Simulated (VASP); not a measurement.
A run of VASP 6.6.1 is set up as follows.

File INCAR:

```
  PREC = Accurate
  ENCUT = 420
  EDIFF = 1E-6
  ISMEAR = 0
  SIGMA = 0.04
  LREAL = F
  LASPH = T
  NELM = 120
  ALGO = Normal
  ISIF = 2
  LWAVE = F
  LCHARG = F
  LDIPOL = T
  IDIPOL = 3
  DIPOL = 0.5 0.5 0.649
  GGA = PS
  IVDW = 12
  NBANDS = 11
  GGA_COMPAT = F
  NELMDL = -8
```

KPOINTS

```
regular mesh
0
Gamma
  12 12 1
```

Contents of POSCAR:

```
BP
1.0
    3.1881876348      0.0000000000      0.0000000000
   -1.5940938174      2.7610514838      0.0000000000
    0.0000000000      0.0000000000     21.4000000000
B P
1 1
Direct
    0.3333333333      0.6666666667      0.6492749633
    0.0000000000      0.0000000000      0.6479754556
```

Potentials or basis: VASP PAW PBE potentials, release 64 (B, P).

Command:

```bash
$ cat potpaw_PBE.64/B/POTCAR potpaw_PBE.64/P/POTCAR > POTCAR
$ mpirun -np 1 vasp_std > vasp.out
```

(1) Predict the dispersion energy per atom.

(2) What does it give for the band gap on the k mesh?

(3) What does it give for the largest force?

Answers

(1) -0.084 eV.

(2) 0.86 eV.

(3) 0.072 eV/Å.

Caveat: the PAW data sets were made with another functional, which shifts forces and pressure a little.

Time and hardware: the PBEsol+D3(BJ) single point behind this (2 atoms in its input) took 28 s of wall time on one MPI rank of Intel Xeon 6975P-C (Granite Rapids). The host was shared with other jobs, which can slow a run.
